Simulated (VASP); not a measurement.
# GaN (R3m) in VASP: further runs

GaN is run at these levels: PBE; tasks: single point.

Everything below comes from runs of VASP 6.6.1. Logs are shortened: lines on timing, memory, paths and dates and some standing lists are left out, and cuts for length are marked.

## 1. The cell of the first run

The structure is trigonal, space group R3m (No. 160). The conventional cell has a = 3.216 Å, b = 3.216 Å, c = 23.635 Å, α = 90.00°, β = 90.00°, γ = 120.00°. Within 2.7 Å of Ga (site symmetry 3m) lie 4 N at 1.97 Å and 1 Ga at 2.63 Å. Within 2.6 Å of Ga (site symmetry 3m) lie 4 N at 1.97 Å. Ga (site symmetry 3m) has 6 N at 1.97 to 2.71 Å and 1 Ga at 2.63 Å within 2.8 Å. N (site symmetry 3m) has 6 Ga at 1.97 to 2.71 Å and 1 N at 2.63 Å within 2.8 Å. N (site symmetry 3m) has 4 Ga at 1.97 Å within 2.6 Å. Within 2.7 Å of N (site symmetry 3m) lie 4 Ga at 1.97 Å and 1 N at 2.63 Å.

## 2. Single point, PBE (layers slid over each other)

Input file INCAR:

```
SYSTEM = GaN
ALGO = Normal
EDIFF = 1E-6
ENCUT = 520
GGA = PE
ISIF = 2
ISMEAR = 0
ISYM = 0
LASPH = .TRUE.
LCHARG = .TRUE.
LELF = .TRUE.
LREAL = .FALSE.
LVHAR = .TRUE.
LWAVE = .FALSE.
NBANDS = 36
NELM = 60
PREC = Accurate
SIGMA = 0.05
```

Input file KPOINTS:

```
k-points
0
G
  10 10 4
  0 0 0
```

Input file POSCAR:

```
GaN
1.0
    2.2742384928     -2.2742384928      0.0000000000
    2.2742384928      0.0000000000     -2.2742384928
    6.0646359807      3.7903974879      3.7903974879
Ga N
3 3
Direct
    0.7361000000     -0.2639000000      0.7917000000
    0.1805444444      0.1805444444      0.4583666667
    0.6249888889      0.6249888889      0.1250333333
    0.3749888889      0.3749888889      0.8750333333
    0.8194333333     -0.1805666667      0.5417000000
    0.2638777778      0.2638777778      0.2083666667
```

Potentials or basis: VASP PAW PBE potentials, release 64 (Ga_d, N).

On the command line:

```bash
$ cat potpaw_PBE.64/Ga_d/POTCAR potpaw_PBE.64/N/POTCAR > POTCAR
$ mpirun -np 1 vasp_std > vasp.out
```

OUTCAR:

```text
SYSTEM = GaN
   EDIFF = 1E-6
   ENCUT = 520
   GGA = PE
   ISIF = 2
   ISMEAR = 0
   ISYM = 0
   LASPH = .TRUE.
   LREAL = .FALSE.
   NELM = 60
   PREC = Accurate

 ion  position               nearest neighbor table
   1  0.736  0.736  0.792-   4 1.97   4 1.97   4 1.97   5 1.97   3 2.63
   2  0.181  0.181  0.458-   5 1.97   5 1.97   5 1.97   6 1.97
   3  0.625  0.625  0.125-   6 1.97   6 1.97   6 1.97   1 2.63
   4  0.375  0.375  0.875-   1 1.97   1 1.97   1 1.97
   5  0.819  0.819  0.542-   2 1.97   2 1.97   2 1.97   1 1.97
   6  0.264  0.264  0.208-   2 1.97   3 1.97   3 1.97   3 1.97

IMPORTANT INFORMATION: All symmetrisations will be switched off!
NOSYMM: (Re-)initialisation of all symmetry stuff for point group C_1.

----------------------------------------------------------------------------------------

                                     Primitive cell

  volume of cell :      70.5764

  direct lattice vectors                    reciprocal lattice vectors
     2.274238493 -2.274238493  0.000000000     0.122141006 -0.317566616  0.122141006
     2.274238493  0.000000000 -2.274238493     0.122141006  0.122141006 -0.317566616
     6.064635981  3.790397488  3.790397488     0.073284604  0.073284604  0.073284604

  length of vectors
     3.216258921  3.216258921  8.094074117     0.361504366  0.361504366  0.126932657

  position of ions in fractional coordinates (direct lattice)
     0.736100000  0.736100000  0.791700000
     0.180544444  0.180544444  0.458366667
     0.624988889  0.624988889  0.125033333
     0.374988889  0.374988889  0.875033333
     0.819433333  0.819433333  0.541700000
     0.263877778  0.263877778  0.208366667

  ion indices of the primitive-cell ions
   primitive index   ion index
                 1           1
                 2           2
                 3           3
                 4           4
                 5           5
                 6           6

----------------------------------------------------------------------------------------

 KPOINTS: k-points

Automatic generation of k-mesh.
 Grid dimensions read from file:
 generate k-points for:   10   10    4

 Generating k-lattice:

  Cartesian coordinates                     Fractional coordinates (reciprocal lattice)
     0.012214101 -0.031756662  0.012214101     0.100000000  0.000000000 -0.000000000
     0.012214101  0.012214101 -0.031756662     0.000000000  0.100000000 -0.000000000
     0.018321151  0.018321151  0.018321151     0.000000000  0.000000000  0.250000000

  Length of vectors
     0.036150437  0.036150437  0.031733164

  Shift w.r.t. Gamma in fractional coordinates (k-lattice)
     0.000000000  0.000000000  0.000000000

 -----------------------------------------------------------------------------
|                                                                             |
|           W    W    AA    RRRRR   N    N  II  N    N   GGGG   !!!           |
|           W    W   A  A   R    R  NN   N  II  NN   N  G    G  !!!           |
|           W    W  A    A  R    R  N N  N  II  N N  N  G       !!!           |
|           W WW W  AAAAAA  RRRRR   N  N N  II  N  N N  G  GGG   !            |
|           WW  WW  A    A  R   R   N   NN  II  N   NN  G    G                |
|           W    W  A    A  R    R  N    N  II  N    N   GGGG   !!!           |
|                                                                             |
|     Your reciprocal lattice and k-lattice belong to different lattice       |
|     classes:                                                                |
|                                                                             |
|        The reciprocal lattice is rhombohedral (trigonal),                   |
|        whereas your k-lattice is base-centered monoclinic.                  |
|                                                                             |
|     Results are often still useful ...                                      |
|                                                                             |
 -----------------------------------------------------------------------------

 WARNING: IBZKPT: internal override: KBLOWUP is changed to .FALSE.
      ... skipping the blow-up phase ...

 Subroutine IBZKPT returns following result:
 ===========================================

 Found    204 irreducible k-points:

 Following reciprocal coordinates:
            Coordinates               Weight
  0.000000  0.000000  0.000000      1.000000
  0.100000  0.000000  0.000000      2.000000
  0.200000  0.000000  0.000000      2.000000
  0.300000  0.000000 -0.000000      2.000000
  0.400000  0.000000 -0.000000      2.000000
  0.500000  0.000000  0.000000      1.000000
[... 16 lines left out ...]
 -0.400000  0.200000  0.000000      2.000000
 -0.300000  0.200000 -0.000000      2.000000
 [... further k-points ...]
   k-points           NKPTS =    204   k-points in BZ     NKDIM =    204   number of bands    NBANDS=     36
   number of dos      NEDOS =    301   number of ions     NIONS =      6
   total plane-waves  NPLWV =  34560
   dimension x,y,z NGX =    24 NGY =   24 NGZ =   60
   dimension x,y,z NGXF=    48 NGYF=   48 NGZF=  120
   ions per type =               3   3
   NGX,Y,Z   is equivalent  to a cutoff of  12.41, 12.41, 12.32 a.u.
   NGXF,Y,Z  is equivalent  to a cutoff of  24.81, 24.81, 24.65 a.u.
 SYSTEM =  GaN
   PREC   = accura    normal or accurate (medium, high low for compatibility)
   ISTART =      0    job   : 0-new  1-cont  2-samecut
   ICHARG =      2    charge: 1-file 2-atom 10-const
   ISPIN  =      1    spin polarized calculation?
   LNONCOLLINEAR =      F non collinear calculations
   LSORBIT =      F    spin-orbit coupling
   LASPH  =      T    aspherical Exc in radial PAW
   ENCUT  =  520.0 eV  38.22 Ry    6.18 a.u.   5.98  5.98 15.05*2*pi/ulx,y,z
   NELM   =     60;   NELMIN=  2; NELMDL= -5     # of ELM steps
   EDIFF  = 0.1E-05   stopping-criterion for ELM
   LREAL  =      F    real-space projection
   EDIFFG = 0.1E-04   stopping-criterion for IOM
   NSW    =      0    number of steps for IOM
   IBRION =     -1    ionic relax: 0-MD 1-quasi-New 2-CG
   NFREE  =      0    steps in history (QN), initial steepest desc. (CG)
   ISIF   =      2    stress and relaxation
   ISYM   =      0    0-nonsym 1-usesym 2-fastsym
   POTIM  = 0.5000    time-step for ionic-motion
   TEBEG  =    0.0;   TEEND  =   0.0 temperature during run
   PSTRESS=    0.0 pullay stress
   NELECT =      54.0000    total number of electrons
   NUPDOWN=      -1.0000    fix difference up-down
   EMIN   =  10.00;   EMAX   =-10.00  energy-range for DOS
   EFERMI =   0.00;   METHOD = LEGACY
   ISMEAR =     0;   SIGMA  =   0.05  broadening in eV -4-tet -1-fermi 0-gaus
   EFERMI_NEDOS =   21; number of points for ismear=-14 and -15
   IALGO  =     38    algorithm
   IMIX   =      4    mixing-type and parameters
     AMIX     =   0.40;   BMIX     =  1.00
     AMIX_MAG =   1.60;   BMIX_MAG =  1.00
  volume/ion in A,a.u.               =      11.76        79.38
  Fermi-wavevector in a.u.,A,eV,Ry     =   1.497337  2.829557 30.504523  2.242019
  Thomas-Fermi vector in A             =   2.609238
   LORBIT       =      0    0 simple, 1 ext, 2 COOP (PROOUT), +10 PAW based schemes
   GGA     = PE    functional components
   LHFCALC =     F    Hartree Fock is set to
   AEXX    =    0.0000 exact exchange contribution
   IVDW    =     0    specifies the selected vdW correction
   LEPSILON=     F    determine dielectric tensor
   LRPA    =     F    only Hartree local field effects (RPA)
 non-spin polarized calculation
 Gauss-broadening in eV      SIGMA  =   0.05
  energy-cutoff  :      520.00
  volume of cell :       70.58
 maximum number of plane-waves:      1925
   NGX = 11   NGY = 11   NGZ = 31

 number of electron      53.9999977 magnetization

 Free energy of the ion-electron system (eV)
  ---------------------------------------------------
  ext. energy  EPLUGINS =         0.00000000
  ---------------------------------------------------
  free energy    TOTEN  =       -34.52084940 eV

  energy without entropy =      -34.52081070  energy(sigma->0) =      -34.52083005

 E-fermi :   5.6891     XC(G=0): -11.5726

 val. band max:        5.6066382318   @ k =   0.1000   0.0000   0.0000
 cond. band min:       5.7489566945   @ k =   0.0000   0.0000   0.0000
 fundamental gap:      0.1423184627
 Fermi energy:         5.6890595109

 k-point     1 :       0.0000    0.0000    0.0000
  band No.  band energies     occupation
      1     -10.8178      2.00000
      2     -10.0810      2.00000
      3      -9.5343      2.00000
      4      -9.1413      2.00000
      5      -9.1413      2.00000
      6      -8.9868      2.00000
[... 28 lines left out ...]
     35      15.4663      0.00000
     36      15.4731      0.00000

 k-point     2 :       0.1000    0.0000    0.0000
  band No.  band energies     occupation
      1     -10.7422      2.00000
      2     -10.0376      2.00000
      3      -9.5048      2.00000
      4      -9.1609      2.00000
      5      -9.1317      2.00000
      6      -8.9944      2.00000
[... 28 lines left out ...]
     35      14.9324      0.00000
     36      15.6995      0.00000

 k-point     3 :       0.2000    0.0000    0.0000
  band No.  band energies     occupation
      1     -10.5669      2.00000
      2      -9.9273      2.00000
      3      -9.4423      2.00000
      4      -9.1747      2.00000
      5      -9.1131      2.00000
      6      -8.9845      2.00000
[... 28 lines left out ...]
     35      15.3217      0.00000
     36      15.5838      0.00000
[... 742 lines left out ...]
 k-point    23 :      -0.4000    0.2000    0.0000
  band No.  band energies     occupation
      1     -10.2970      2.00000
      2      -9.6705      2.00000
      3      -9.3528      2.00000
      4      -9.1319      2.00000
      5      -9.1272      2.00000
      6      -8.9279      2.00000
[... 28 lines left out ...]
     35      14.8648      0.00000
     36      15.2140      0.00000

 k-point    24 :      -0.3000    0.2000   -0.0000
  band No.  band energies     occupation
      1     -10.3115      2.00000
      2      -9.6891      2.00000
      3      -9.3576      2.00000
      4      -9.1380      2.00000
      5      -9.1235      2.00000
      6      -8.9357      2.00000
[... 28 lines left out ...]
     35      14.8156      0.00000
     36      15.5025      0.00000

 [... further k-points ...]

------------------------ aborting loop because EDIFF is reached ----------------------------------------

  FORCE on cell =-STRESS in cart. coord.  units (eV):
  Direction    XX          YY          ZZ          XY          YZ          ZX
  --------------------------------------------------------------------------------------
  -------------------------------------------------------------------------------------
  Total        0.3480710      0.3460988      0.3461120      2.6308530      2.6305205      2.6308570
  in kB        7.9016748      7.8569043      7.8572020     59.7238645     59.7163159     59.7239538
  external PRESSURE =       7.8719271 kB  Pullay stress =       0.0000000 kB

 VOLUME and BASIS-vectors are now :
 -----------------------------------------------------------------------------
  energy-cutoff  :      520.00
  volume of cell :       70.58
      direct lattice vectors                 reciprocal lattice vectors
     2.274238493 -2.274238493  0.000000000     0.122141006 -0.317566616  0.122141006
     2.274238493  0.000000000 -2.274238493     0.122141006  0.122141006 -0.317566616
     6.064635981  3.790397488  3.790397488     0.073284604  0.073284604  0.073284604

 POSITION                                       TOTAL-FORCE (eV/Angst)
 -----------------------------------------------------------------------------------
      8.14951      1.32679      1.32679        -0.461183     -0.461778     -0.461773
      3.60103      1.32679      1.32679         0.326021      0.326486      0.326488
      3.60103     -0.94745     -0.94745         0.274356      0.274315      0.274314
      7.01239      2.46391      2.46391        -0.290585     -0.290836     -0.290838
      7.01239      0.18967      0.18967        -0.224311     -0.224069     -0.224073
      2.46391      0.18967      0.18967         0.375701      0.375882      0.375882
 -----------------------------------------------------------------------------------
    total drift:                                0.000010     -0.000007      0.000005

  FREE ENERGIE OF THE ION-ELECTRON SYSTEM (eV)
  ---------------------------------------------------
  free  energy   TOTEN  =       -34.5208494000 eV

  energy  without entropy=      -34.5208106995  energy(sigma->0) =      -34.52083005
```

It took 7.8 min on 1 thread of Intel Xeon 8259CL, shared host; peak memory 0.47 GiB.

Results:

```
Free energy            : -34.5208 eV
Pressure               : 0.8 GPa
Largest force          : 0.799 eV/Å
Band gap on the k mesh : 0.14 eV (least direct gap 0.16 eV)
```

Forces in eV/Å, atoms in the order of the input:
```
Ga  -0.461 -0.462 -0.462
Ga   0.326  0.326  0.326
Ga   0.274  0.274  0.274
N   -0.291 -0.291 -0.291
N   -0.224 -0.224 -0.224
N    0.376  0.376  0.376
```

Caveat: the cell differs from its parent crystal (layers slid over each other).

## 3. Single point, PBE (layers slid over each other)

Input file INCAR:

```
SYSTEM = GaN
ALGO = Normal
EDIFF = 1E-6
ENCUT = 520
GGA = PE
ISIF = 2
ISMEAR = 0
ISYM = 0
LASPH = .TRUE.
LCHARG = .FALSE.
LREAL = .FALSE.
LWAVE = .FALSE.
NBANDS = 36
NELM = 80
PREC = Accurate
SIGMA = 0.05
```

KPOINTS is that of step 2.

Input file POSCAR:

```
GaN
1.0
    2.2742384928     -2.2742384928      0.0000000000
    2.2742384928      0.0000000000     -2.2742384928
    7.5807949759      3.0323179903      3.0323179903
Ga N
3 3
Direct
    0.4722000000     -0.5278000000      0.7917000000
    0.0277555556      0.0277555556      0.4583666667
    0.5833111111      0.5833111111      0.1250333333
    0.0833111111      0.0833111111      0.8750333333
    0.6388666667     -0.3611333333      0.5417000000
    0.1944222222      0.1944222222      0.2083666667
```

Potentials or basis: VASP PAW PBE potentials, release 64 (Ga_d, N).

On the command line:

```bash
$ cat potpaw_PBE.64/Ga_d/POTCAR potpaw_PBE.64/N/POTCAR > POTCAR
$ mpirun -np 1 vasp_std > vasp.out
```

Run time: 9.2 min. Hardware: 1 thread of Intel Xeon 8259CL, shared host; peak memory 0.48 GiB.

The run converged. Its results:

* Free energy: -35.2976 eV
* Pressure: -2.6 GPa
* Largest force: 0.500 eV/Å
* Band gap on the k mesh: 0.93 eV

Forces on the atoms (eV/Å):
```
Ga   0.017  0.016  0.016
Ga   0.251  0.252  0.252
Ga  -0.107 -0.107 -0.107
N    0.289  0.289  0.289
N   -0.263 -0.263 -0.263
N   -0.187 -0.187 -0.187
```

Stress tensor (GPa, compression positive):
```
-2.64  1.82  1.82
 1.82 -2.64  1.82
 1.82  1.82 -2.64
```

Levels at points of the mesh, in eV from the valence-band top:
```tsv
k point	band 24	band 25	band 26	band 27	band 28	band 29	band 30	band 31
(0.00, 0.00, 0.00)	-0.74	-0.22	-0.22	0.00	0.93	3.75	4.03	7.27
(0.50, 0.00, 0.00)	-2.26	-1.83	-1.47	-1.06	2.07	4.18	4.89	6.20
(0.00, 0.50, 0.00)	-2.26	-1.83	-1.47	-1.06	2.07	4.18	4.89	6.20
(0.50, 0.50, 0.00)	-2.26	-1.83	-1.47	-1.06	2.07	4.18	4.89	6.20
(0.00, 0.00, 0.50)	-0.72	-0.72	-0.22	-0.22	2.62	2.90	4.02	7.50
(0.50, 0.00, 0.50)	-2.69	-2.32	-1.17	-1.03	2.82	3.56	4.99	5.87
(0.00, 0.50, 0.50)	-2.69	-2.32	-1.17	-1.03	2.82	3.56	4.99	5.87
(0.50, 0.50, 0.50)	-2.69	-2.32	-1.17	-1.03	2.82	3.56	4.99	5.87
```

Caveat: the cell differs from its parent crystal (layers slid over each other).
